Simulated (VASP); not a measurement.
Input of a VASP 6.6.1 run:

Contents of INCAR:

```
SYSTEM = GaAs
  PREC = Accurate
  ENCUT = 520
  EDIFF = 1E-7
  ISMEAR = 0
  SIGMA = 0.01
  LREAL = .False.
  LASPH = .True.
  NELM = 100
  ALGO = Normal
  ISIF = 2
  LWAVE = .False.
  LCHARG = .False.
  GGA = CA
  NBANDS = 36
```

File KPOINTS:

```
Automatic mesh
0
Gamma
  8 8 4
  0 0 0
```

Contents of POSCAR:

```
GaAs
1.0
    3.9974867661      0.0000000000      0.0000000000
   -1.9987433830      3.4619250907      0.0000000000
    0.0000000000      0.0000000000      9.7918028304
Ga As
3 3
Direct
    0.0000000000      0.0000000000     -0.0000102434
    0.3333333333      0.6666666667      0.3333230899
    0.6666666667      0.3333333333      0.6666564232
    0.0000000000      0.0000000000      0.2500102434
    0.3333333333      0.6666666667      0.5833435768
    0.6666666667      0.3333333333      0.9166769101
```

Potentials or basis: VASP PAW LDA potentials, release 64 (Ga_d, As).

Launch:

```console
$ cat potpaw_LDA.64/Ga_d/POTCAR potpaw_LDA.64/As/POTCAR > POTCAR
$ mpirun -np 1 vasp_std > vasp.out
```

Task: Estimate the pressure.

Result: -1.6 GPa.

Task: Estimate the band gap on the k mesh.

Result: 0.33 eV.

Timing: the LDA single point behind this (6 atoms in its input) took 2.9 min of wall time on one MPI rank of Intel Xeon Platinum 8488C (Sapphire Rapids). The host was shared with other jobs, which can slow a run.
